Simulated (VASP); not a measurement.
Write the native input for VASP 6.6.1 that does the following.

| Quantity | Value |
| --- | --- |
| Task | single point |
| Functional | PBEsol |
| Potentials or basis | VASP PAW PBE potentials, release 64 (Os) |
| Cutoff | 520 eV |
| k mesh | 22 × 22 × 12 |
| Occupations | fermi-dirac, width 0.1 eV |
| Spin | no spin polarisation |
| Dipole correction | no |
| Further INCAR settings | ALGO = Normal; EDIFF = 1e-07; NBANDS = 15 |

The structure of Os lies in POSCAR:

```
Os
1.0
    2.7661534814      0.0000000000      0.0000000000
   -1.3830767407      2.3955591857      0.0000000000
    0.0000000000      0.0000000000      4.3612841310
Os
2
Direct
    0.3333333333      0.6666666667      0.2500000000
    0.6666666667      0.3333333333      0.7500000000
```

The input as run:

INCAR

```
SYSTEM = Os
ALGO     = Normal         ! electronic algorithm
EDIFF    = 1E-7           ! SCF threshold, eV
ENCUT    = 520            ! plane-wave cutoff, eV
GGA      = PS             ! functional
ISIF     = 2              ! what is computed and relaxed
ISMEAR   = -1             ! smearing method
LASPH    = .TRUE.         ! aspherical terms in the spheres
LCHARG   = .FALSE.        ! write CHGCAR
LREAL    = .FALSE.        ! projectors in reciprocal space
LWAVE    = .FALSE.        ! write WAVECAR
NBANDS   = 15             ! bands
NELM     = 80             ! most SCF steps
PREC     = Accurate       ! precision mode
SIGMA    = 0.1            ! smearing width, eV
```

KPOINTS

```
k-points
0
G
  22 22 12
  0 0 0
```

Potentials or basis: VASP PAW PBE potentials, release 64 (Os).

Command:

```console
$ cat potpaw_PBE.64/Os/POTCAR > POTCAR
$ mpirun -np 1 vasp_std > vasp.out
```

It gave:

```
Pressure               : -15.3 GPa
Band gap on the k mesh : zero (bands 8 and 9 overlap by 3.72 eV)
```

Caveat: the cell stands under tension; the PAW data sets were made with another functional, which shifts forces and pressure a little; spin-orbit coupling is left out, which moves the levels of the heavy elements.

Wall time 2.3 min on 1 thread of AMD EPYC 7R43 64-Core Processor (Zen 3), on a shared host, peak memory 0.22 GiB.
